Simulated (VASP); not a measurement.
Set up this calculation in VASP 6.6.1, as the native input.

```yaml
Task: relaxation of shape and atoms at fixed volume
Functional: PBE
Dispersion: D3(BJ)
Potentials_or_basis: VASP PAW PBE potentials, release 64 (Ga_d, Se)
Cutoff: 500 eV
k_mesh: 12 × 12 × 2
Occupations: gaussian, width 0.02 eV
Spin: no spin polarisation
Dipole_correction: no
Further_INCAR_settings: ALGO = Normal; EDIFF = 1e-07; IBRION = 2; EDIFFG = -0.01; NSW = 50; ISIF = 4
```

The structure of GaSe lies in POSCAR:

```
GaSe
1.0
    3.8482243183      0.0000000000      0.0000000000
   -1.9241121591      3.3326600192      0.0000000000
    0.0000000000      0.0000000000     16.8502457799
Ga Se
4 4
Direct
    0.3333333333      0.6666666667      0.1761815764
    0.6666666667      0.3333333333      0.6761815764
    0.3333333333      0.6666666667      0.3238184236
    0.6666666667      0.3333333333      0.8238184236
    0.3333333333      0.6666666667      0.6057324548
    0.6666666667      0.3333333333      0.1057324548
    0.3333333333      0.6666666667      0.8942675452
    0.6666666667      0.3333333333      0.3942675452
```

The input as run:

INCAR

```
SYSTEM = GaSe
  PREC = Accurate
  ENCUT = 500
  EDIFF = 1E-7
  ISMEAR = 0
  SIGMA = 0.02
  LREAL = .False.
  LASPH = .True.
  NELM = 120
  ALGO = Normal
  ISIF = 4
  LWAVE = .False.
  LCHARG = .False.
  GGA = PE
  IVDW = 12
  IBRION = 2
  NSW = 50
  EDIFFG = -0.01
  GGA_COMPAT = .False.
  NELMIN = 4
```

KPOINTS

```
Automatic mesh
0
Gamma
  12 12 2
  0 0 0
```

Potentials or basis: VASP PAW PBE potentials, release 64 (Ga_d, Se).

Launch:

```sh
$ cat potpaw_PBE.64/Ga_d/POTCAR potpaw_PBE.64/Se/POTCAR > POTCAR
$ mpirun -np 1 vasp_std > vasp.out
```

It gave:

The energy gained by relaxing is 4.1 meV/atom, the ionic steps are 11 and the pressure after relaxing is -1.3 GPa. The largest force after relaxing is 0.007 eV/Å and the band gap on the k mesh is 1.11 eV. The dispersion energy per atom is -0.262 eV.

Wall time 57 min on 1 thread of Oxide Virtual Turin-like Processor (shared host), peak memory 0.47 GiB.
